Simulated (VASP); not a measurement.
# Hf (Im-3m) in VASP: further runs, part 2 of 2

VASP 6.6.1. Earlier steps stand in the parts before.

### Step 5. Relaxation of cell and atoms, PBEsol, target pressure 75 GPa, at which the enthalpy is minimised

This run uses another cell than the first one, of 14.59 Å³/atom.

The input, INCAR:

```
ALGO     = Normal         # electronic algorithm
EDIFF    = 1E-7           # SCF threshold, eV
EDIFFG   = -0.004         # ionic threshold
ENCUT    = 500            # plane-wave cutoff, eV
GGA      = PS             # functional
GGA_COMPAT= False        
IBRION   = 2              # ionic algorithm
ISIF     = 3              # what is computed and relaxed
ISMEAR   = 0              # smearing method
LASPH    = True           # aspherical terms in the spheres
LCHARG   = False          # write CHGCAR
LREAL    = False          # projectors in reciprocal space
LWAVE    = False          # write WAVECAR
NELM     = 120            # most SCF steps
NELMIN   = 4            
NSW      = 70             # ionic steps
PREC     = Accurate       # precision mode
PSTRESS  = 750.0        
SIGMA    = 0.1            # smearing width, eV
```

The input, KPOINTS:

```
k-points
0
Gamma
  18 18 18
```

The input, POSCAR:

```
Hf
1.0
   -1.5393526023      1.5393526023      1.5393526023
    1.5393526023     -1.5393526023      1.5393526023
    1.5393526023      1.5393526023     -1.5393526023
Hf
1
Direct
    0.0000000000      0.0000000000      0.0000000000
```

Potentials or basis: VASP PAW PBE potentials, release 64 (Hf_pv).

The run is started by

```bash
$ cat potpaw_PBE.64/Hf_pv/POTCAR > POTCAR
$ mpirun -np 1 vasp_std > vasp.out
```

OUTCAR:

```text
EDIFF = 1E-7
   EDIFFG = -0.004
   ENCUT = 500
   GGA = PS
   IBRION = 2
   ISIF = 3
   ISMEAR = 0
   LASPH = True
   LREAL = False
   NELM = 120
   NELMIN = 4
   NSW = 70
   PREC = Accurate
   PSTRESS = 750.0

 ion  position               nearest neighbor table
   1  0.000  0.000  0.000-

  LATTYP: Found a body centered cubic cell.
 ALAT       =     3.0787052046

  Lattice vectors:

 A1 = (  -1.5393526023,   1.5393526023,   1.5393526023)
 A2 = (   1.5393526023,  -1.5393526023,   1.5393526023)
 A3 = (   1.5393526023,   1.5393526023,  -1.5393526023)

Analysis of symmetry for initial positions (statically):
=====================================================================
 Subroutine PRICEL returns:
 Original cell was already a primitive cell.

 Routine SETGRP: Setting up the symmetry group for a
 body centered cubic supercell.

 Subroutine GETGRP returns: Found 48 space group operations
 (whereof 48 operations were pure point group operations)
 out of a pool of 48 trial point group operations.

The static configuration has the point symmetry O_h .

[... 166 lines left out ...]
  -------------------------------------------------------------------------------------
  Total        6.7896270      6.7896270      6.7896270     -0.0000000      0.0000000     -0.0000000
  in kB      745.5592693    745.5592693    745.5592693     -0.0000000      0.0000000     -0.0000000
  external PRESSURE =      -4.4407307 kB  Pullay stress =     750.0000000 kB
[... 61 lines left out ...]
--------------------------------------- Ionic step        3  -------------------------------------------

 number of electron      10.0000000 magnetization

 Free energy of the ion-electron system (eV)
  ---------------------------------------------------
  ext. energy  EPLUGINS =         0.00000000
  ---------------------------------------------------
  free energy    TOTEN  =        -9.16784577 eV

  energy without entropy =       -9.16404000  energy(sigma->0) =       -9.16594289

 E-fermi :   7.7138     XC(G=0): -13.5134

 val. band max:        7.6965994584   @ k =  -0.2222   0.2778   0.0556
 cond. band min:       7.7186770304   @ k =   0.2778   0.2778   0.1667
 fundamental gap:      0.0220775719
 Fermi energy:         7.7137516888

 k-point     1 :       0.0000    0.0000    0.0000
  band No.  band energies     occupation
      1     -20.3782      2.00000
      2     -20.3782      2.00000
      3     -20.3782      2.00000
      4      -0.3371      2.00000
      5       9.3815      0.00000
      6       9.3815      0.00000
      7       9.3815      0.00000
      8      13.6003      0.00000
      9      13.6003      0.00000
[... 265 lines left out ...]
 k-point    24 :       0.3889    0.1111    0.0000
  band No.  band energies     occupation
      1     -23.2294      2.00000
      2     -21.4051      2.00000
      3     -20.5665      2.00000
      4       3.3229      2.00000
      5       6.2973      2.00000
      6      10.2318      0.00000
      7      13.5604      0.00000
      8      15.6102      0.00000
      9      19.7554      0.00000

 [... further k-points ...]

------------------------ aborting loop because EDIFF is reached ----------------------------------------

  FORCE on cell =-STRESS in cart. coord.  units (eV):
  Direction    XX          YY          ZZ          XY          YZ          ZX
  --------------------------------------------------------------------------------------
  -------------------------------------------------------------------------------------
  Total        6.8208117      6.8208117      6.8208117      0.0000000     -0.0000000     -0.0000000
  in kB      750.0296572    750.0296572    750.0296572      0.0000000     -0.0000000     -0.0000000
  external PRESSURE =       0.0296572 kB  Pullay stress =     750.0000000 kB
[... 20 lines left out ...]
  energy  without entropy=       -9.1640400045  energy(sigma->0) =       -9.16594289

  enthalpy is  TOTEN    =        -2.3473037639 eV   P V=        6.8205420024

 reached required accuracy - stopping structural energy minimisation
```

Run time: 27 s. Hardware: 1 thread of Intel Xeon 8259CL, shared host; peak memory 0.15 GiB.

What came out:

* Free energy: -9.1678 eV
* Relaxed volume: 14.57 Å³/atom
* Relaxed cell: a = 2.665 Å, b = 2.665 Å, c = 2.665 Å, α = 109.47°, β = 109.47°, γ = 109.47°
* Space group after relaxing (to 0.1 Å): Im-3m (No. 229)
* Energy change on relaxing (the run minimises the enthalpy): +9.5 meV/atom
* Ionic steps: 3
* Pressure after relaxing: 75.0 GPa
* Band gap on the k mesh: zero (bands 5 and 6 overlap by 2.89 eV)

Step by step:
| step | energy change (eV) | largest force (eV/Å) | pressure (GPa) | volume (Å³) |
| --- | --- | --- | --- | --- |
| 1 | 0.0000 | 0.0000 | 74.56 | 14.59 |
| 2 | 0.0402 | 0.0000 | 76.48 | 14.51 |
| 3 | 0.0095 | 0.0000 | 75.00 | 14.57 |

Final structure:
```cif
data_structure
_symmetry_space_group_name_H-M 'P 1'
_symmetry_Int_Tables_number 1
_cell_length_a 2.6650
_cell_length_b 2.6650
_cell_length_c 2.6650
_cell_angle_alpha 109.471
_cell_angle_beta 109.471
_cell_angle_gamma 109.471
_cell_volume 14.57
loop_
_atom_site_label
_atom_site_type_symbol
_atom_site_fract_x
_atom_site_fract_y
_atom_site_fract_z
_atom_site_occupancy
Hf1 Hf 0.00000 0.00000 0.00000 1
```

Caveat: the cell is relaxed towards a set pressure, so the run minimises the enthalpy, not the energy; the PAW data sets were made with another functional, which shifts forces and pressure a little; spin-orbit coupling is left out, which moves the levels of the heavy elements.

### Step 6. Relaxation of cell and atoms, PBEsol, target pressure 100 GPa, at which the enthalpy is minimised

This run uses another cell than the first one, of 14.59 Å³/atom.

The input, INCAR:

```
SYSTEM = Hf
PREC = Accurate
ENCUT = 500
EDIFF = 1E-7
ISMEAR = 0
SIGMA = 0.1
LREAL = .False.
LASPH = .True.
NELM = 120
ALGO = Normal
ISIF = 3
LWAVE = .False.
LCHARG = .False.
GGA = PS
IBRION = 2
NSW = 70
EDIFFG = -0.004
PSTRESS = 1000.0
GGA_COMPAT = .False.
NELMIN = 4
```

The input, KPOINTS:

```
Automatic mesh
0
Gamma
  18 18 18
  0 0 0
```

POSCAR is that of step 5.

Potentials or basis: VASP PAW PBE potentials, release 64 (Hf_pv).

The run is started by

```bash
$ cat potpaw_PBE.64/Hf_pv/POTCAR > POTCAR
$ mpirun -np 1 vasp_std > vasp.out
```

OUTCAR:

```text
SYSTEM = Hf
   PREC = Accurate
   ENCUT = 500
   EDIFF = 1E-7
   ISMEAR = 0
   LREAL = .False.
   LASPH = .True.
   NELM = 120
   ISIF = 3
   GGA = PS
   IBRION = 2
   NSW = 70
   EDIFFG = -0.004
   PSTRESS = 1000.0
   NELMIN = 4

 ion  position               nearest neighbor table
   1  0.000  0.000  0.000-

  LATTYP: Found a body centered cubic cell.
 ALAT       =     3.0787052046

  Lattice vectors:

 A1 = (  -1.5393526023,   1.5393526023,   1.5393526023)
 A2 = (   1.5393526023,  -1.5393526023,   1.5393526023)
 A3 = (   1.5393526023,   1.5393526023,  -1.5393526023)

Analysis of symmetry for initial positions (statically):
=====================================================================
 Subroutine PRICEL returns:
 Original cell was already a primitive cell.

 Routine SETGRP: Setting up the symmetry group for a
 body centered cubic supercell.

 Subroutine GETGRP returns: Found 48 space group operations
 (whereof 48 operations were pure point group operations)
 out of a pool of 48 trial point group operations.

The static configuration has the point symmetry O_h .

Analysis of symmetry for dynamics (positions and initial velocities):
=====================================================================
 Subroutine PRICEL returns:
 Original cell was already a primitive cell.

 Routine SETGRP: Setting up the symmetry group for a
 body centered cubic supercell.

 Subroutine GETGRP returns: Found 48 space group operations
 (whereof 48 operations were pure point group operations)
 out of a pool of 48 trial point group operations.

The dynamic configuration has the point symmetry O_h .

 Subroutine INISYM returns: Found 48 space group operations
 (whereof 48 operations are pure point group operations),
 and found     1 'primitive' translations

----------------------------------------------------------------------------------------

                                     Primitive cell

  volume of cell :      14.5906

  direct lattice vectors                    reciprocal lattice vectors
    -1.539352602  1.539352602  1.539352602     0.000000000  0.324811872  0.324811872
     1.539352602 -1.539352602  1.539352602     0.324811872  0.000000000  0.324811872
     1.539352602  1.539352602 -1.539352602     0.324811872  0.324811872  0.000000000

  length of vectors
     2.666236918  2.666236918  2.666236918     0.459353354  0.459353354  0.459353354

  position of ions in fractional coordinates (direct lattice)
     0.000000000  0.000000000  0.000000000

  ion indices of the primitive-cell ions
   primitive index   ion index
                 1           1

----------------------------------------------------------------------------------------

 KPOINTS: Automatic mesh

Automatic generation of k-mesh.
 Grid dimensions read from file:
 generate k-points for:   18   18   18

 Generating k-lattice:

  Cartesian coordinates                     Fractional coordinates (reciprocal lattice)
     0.000000000  0.018045104  0.018045104     0.055555556  0.000000000  0.000000000
     0.018045104  0.000000000  0.018045104     0.000000000  0.055555556  0.000000000
     0.018045104  0.018045104  0.000000000     0.000000000  0.000000000  0.055555556

  Length of vectors
     0.025519631  0.025519631  0.025519631

  Shift w.r.t. Gamma in fractional coordinates (k-lattice)
     0.000000000  0.000000000  0.000000000

 Subroutine IBZKPT returns following result:
 ===========================================

 Found    195 irreducible k-points:

 Following reciprocal coordinates:
            Coordinates               Weight
  0.000000  0.000000  0.000000      1.000000
  0.055556  0.000000  0.000000     12.000000
  0.111111  0.000000  0.000000     12.000000
  0.166667  0.000000  0.000000     12.000000
  0.222222  0.000000  0.000000     12.000000
  0.277778  0.000000  0.000000     12.000000
[... 16 lines left out ...]
  0.333333  0.111111  0.000000     48.000000
  0.388889  0.111111  0.000000     48.000000
 [... further k-points ...]
   k-points           NKPTS =    195   k-points in BZ     NKDIM =    195   number of bands    NBANDS=      9
   number of dos      NEDOS =    301   number of ions     NIONS =      1
   total plane-waves  NPLWV =   8000
   dimension x,y,z NGX =    20 NGY =   20 NGZ =   20
   dimension x,y,z NGXF=    40 NGYF=   40 NGZF=   40
   ions per type =               1
   NGX,Y,Z   is equivalent  to a cutoff of  12.47, 12.47, 12.47 a.u.
   NGXF,Y,Z  is equivalent  to a cutoff of  24.94, 24.94, 24.94 a.u.
 SYSTEM =  Hf
   PREC   = accura    normal or accurate (medium, high low for compatibility)
   ISTART =      0    job   : 0-new  1-cont  2-samecut
   ICHARG =      2    charge: 1-file 2-atom 10-const
   ISPIN  =      1    spin polarized calculation?
   LNONCOLLINEAR =      F non collinear calculations
   LSORBIT =      F    spin-orbit coupling
   LASPH  =      T    aspherical Exc in radial PAW
   ENCUT  =  500.0 eV  36.75 Ry    6.06 a.u.   4.86  4.86  4.86*2*pi/ulx,y,z
   NELM   =    120;   NELMIN=  4; NELMDL= -5     # of ELM steps
   EDIFF  = 0.1E-06   stopping-criterion for ELM
   LREAL  =      F    real-space projection
   EDIFFG = -.4E-02   stopping-criterion for IOM
   NSW    =     70    number of steps for IOM
   IBRION =      2    ionic relax: 0-MD 1-quasi-New 2-CG
   NFREE  =      1    steps in history (QN), initial steepest desc. (CG)
   ISIF   =      3    stress and relaxation
   ISYM   =      2    0-nonsym 1-usesym 2-fastsym
   POTIM  = 0.5000    time-step for ionic-motion
   TEBEG  =    0.0;   TEEND  =   0.0 temperature during run
   PSTRESS= 1000.0 pullay stress
   NELECT =      10.0000    total number of electrons
   NUPDOWN=      -1.0000    fix difference up-down
   EMIN   =  10.00;   EMAX   =-10.00  energy-range for DOS
   EFERMI =   0.00;   METHOD = LEGACY
   ISMEAR =     0;   SIGMA  =   0.10  broadening in eV -4-tet -1-fermi 0-gaus
   EFERMI_NEDOS =   21; number of points for ismear=-14 and -15
   IALGO  =     38    algorithm
   IMIX   =      4    mixing-type and parameters
     AMIX     =   0.40;   BMIX     =  1.00
     AMIX_MAG =   1.60;   BMIX_MAG =  1.00
  volume/ion in A,a.u.               =      14.59        98.46
  Fermi-wavevector in a.u.,A,eV,Ry     =   1.443389  2.727610 28.345994  2.083372
  Thomas-Fermi vector in A             =   2.561802
   LORBIT       =      0    0 simple, 1 ext, 2 COOP (PROOUT), +10 PAW based schemes
   GGA     = PS    functional components
   LHFCALC =     F    Hartree Fock is set to
   AEXX    =    0.0000 exact exchange contribution
   IVDW    =     0    specifies the selected vdW correction
   LEPSILON=     F    determine dielectric tensor
   LRPA    =     F    only Hartree local field effects (RPA)
 conjugate gradient relaxation of ions
 non-spin polarized calculation
 Gauss-broadening in eV      SIGMA  =   0.10
  energy-cutoff  :      500.00
  volume of cell :       14.59
 maximum number of plane-waves:       384
   NGX =  9   NGY =  9   NGZ =  9

--------------------------------------- Ionic step        1  -------------------------------------------

 number of electron      10.0000000 magnetization

 Free energy of the ion-electron system (eV)
  ---------------------------------------------------
  ext. energy  EPLUGINS =         0.00000000
  ---------------------------------------------------
  free energy    TOTEN  =        -9.17734215 eV

  energy without entropy =       -9.17348089  energy(sigma->0) =       -9.17541152

------------------------ aborting loop because EDIFF is reached ----------------------------------------

  FORCE on cell =-STRESS in cart. coord.  units (eV):
  Direction    XX          YY          ZZ          XY          YZ          ZX
  --------------------------------------------------------------------------------------
  -------------------------------------------------------------------------------------
  Total        6.7896270      6.7896270      6.7896270     -0.0000000      0.0000000     -0.0000000
  in kB      745.5592693    745.5592693    745.5592693     -0.0000000      0.0000000     -0.0000000
  external PRESSURE =    -254.4407307 kB  Pullay stress =    1000.0000000 kB
[... 24 lines left out ...]
--------------------------------------- Ionic step        2  -------------------------------------------

 number of electron      10.0000002 magnetization

 E-fermi :  11.2766     XC(G=0): -15.5229

 val. band max:       11.2555308460   @ k =   0.2778   0.2222   0.2222
 cond. band min:      11.2847217272   @ k =   0.2778   0.2778   0.0556
 fundamental gap:      0.0291908812
 Fermi energy:        11.2766366179

 k-point     1 :       0.0000    0.0000    0.0000
  band No.  band energies     occupation
      1     -15.3518      2.00000
      2     -15.3518      2.00000
      3     -15.3518      2.00000
      4       3.7722      2.00000
      5      12.6466      0.00000
      6      12.6466      0.00000
      7      12.6466      0.00000
      8      18.3488      0.00000
      9      18.3488      0.00000
[... 386 lines left out ...]
--------------------------------------- Ionic step        5  -------------------------------------------

 number of electron      10.0000001 magnetization

 Free energy of the ion-electron system (eV)
  ---------------------------------------------------
  ext. energy  EPLUGINS =         0.00000000
  ---------------------------------------------------
  free energy    TOTEN  =        -8.65067101 eV

  energy without entropy =       -8.64715639  energy(sigma->0) =       -8.64891370

 E-fermi :   8.3391     XC(G=0): -13.8797

 val. band max:        8.3389165647   @ k =   0.2222   0.1667   0.0556
 cond. band min:       8.3664275851   @ k =  -0.4444  -0.4444   0.1667
 fundamental gap:      0.0275110204
 Fermi energy:         8.3390824315

 k-point     1 :       0.0000    0.0000    0.0000
  band No.  band energies     occupation
      1     -19.5000      2.00000
      2     -19.5000      2.00000
      3     -19.5000      2.00000
      4       0.2394      2.00000
      5       9.9722      0.00000
      6       9.9722      0.00000
      7       9.9722      0.00000
      8      14.4518      0.00000
      9      14.4518      0.00000
[... 308 lines left out ...]
  energy  without entropy=       -8.6471563896  energy(sigma->0) =       -8.64891370

  enthalpy is  TOTEN    =        -0.1510931819 eV   P V=        8.4995778235

 reached required accuracy - stopping structural energy minimisation
```

CONTCAR:

```text
Hf
   1.00000000000000
    -1.5043514717890620    1.5043514717890620    1.5043514717890620
     1.5043514717890620   -1.5043514717890620    1.5043514717890620
     1.5043514717890620    1.5043514717890620   -1.5043514717890620
  Hf
     1
Direct
     0.0000000000000000    0.0000000000000000    0.0000000000000000

  0.00000000E+00  0.00000000E+00  0.00000000E+00
```

Run time: 35 s. Hardware: 1 thread of Intel Xeon 8259CL, shared host; peak memory 0.16 GiB.

What came out:

```
Free energy                                                : -8.6507 eV
Relaxed volume                                             : 13.62 Å³/atom
Relaxed cell                                               : a = 2.606 Å, b = 2.606 Å, c = 2.606 Å, α = 109.47°, β = 109.47°, γ = 109.47°
Space group after relaxing (to 0.1 Å)                      : Im-3m (No. 229)
Energy change on relaxing (the run minimises the enthalpy) : +526.7 meV/atom
Ionic steps                                                : 5
Pressure after relaxing                                    : 100.0 GPa
Band gap on the k mesh                                     : zero (bands 5 and 6 overlap by 2.95 eV)
```

The path:
```csv
step,energy change (eV),largest force (eV/Å),pressure (GPa),volume (Å³)
1,0.0000,0.0000,74.56,14.59
2,4.2525,0.0000,288.02,10.22
3,0.4581,0.0000,96.81,13.73
4,0.5105,0.0000,99.25,13.64
5,0.5267,0.0000,99.99,13.62
```

Final structure:
```xyz
1
Lattice="-1.5044 1.5044 1.5044 1.5044 -1.5044 1.5044 1.5044 1.5044 -1.5044" Properties=species:S:1:pos:R:3 pbc="T T T"
Hf    0.0000    0.0000    0.0000
```

Caveat: the cell is relaxed towards a set pressure, so the run minimises the enthalpy, not the energy; the PAW data sets were made with another functional, which shifts forces and pressure a little; spin-orbit coupling is left out, which moves the levels of the heavy elements.

### Step 7. Summary

| task | cell | gap on the mesh (eV) | pressure (GPa) |
| --- | --- | --- | --- |
| single point | a = 2.927 Å, angles 109.5°, 1 atom | none | 11.8 |
| single point | a = 3.023 Å, angles 109.5°, 1 atom | none | -0.2 |
| relaxation of cell and atoms | relaxed to 100 GPa from a = 2.607 Å, angles 109.5°, 1 atom | none | 100.0 |
| relaxation of cell and atoms | relaxed to 75 GPa from a = 2.666 Å, angles 109.5°, 1 atom | none | 75.0 |
| relaxation of cell and atoms | relaxed to 100 GPa from a = 2.666 Å, angles 109.5°, 1 atom | none | 100.0 |

Alike in all rows: level PBEsol; potentials or basis VASP PAW PBE potentials, release 64 (Hf_pv); no spin polarisation; k mesh 18 × 18 × 18; cutoff (eV) 500; smearing gaussian 0.1 eV.

Caveats: the PAW data sets were made with another functional, which shifts forces and pressure a little; spin-orbit coupling is left out, which moves the levels of the heavy elements; the cell is relaxed towards a set pressure, so the run minimises the enthalpy, not the energy (at least some runs); the cell stands under pressure (at least some runs).

Total energies depend on the potentials used, so only differences within one code and one set of settings carry meaning.

The gap in the log of VASP goes by the Fermi energy; the results here count the filled bands.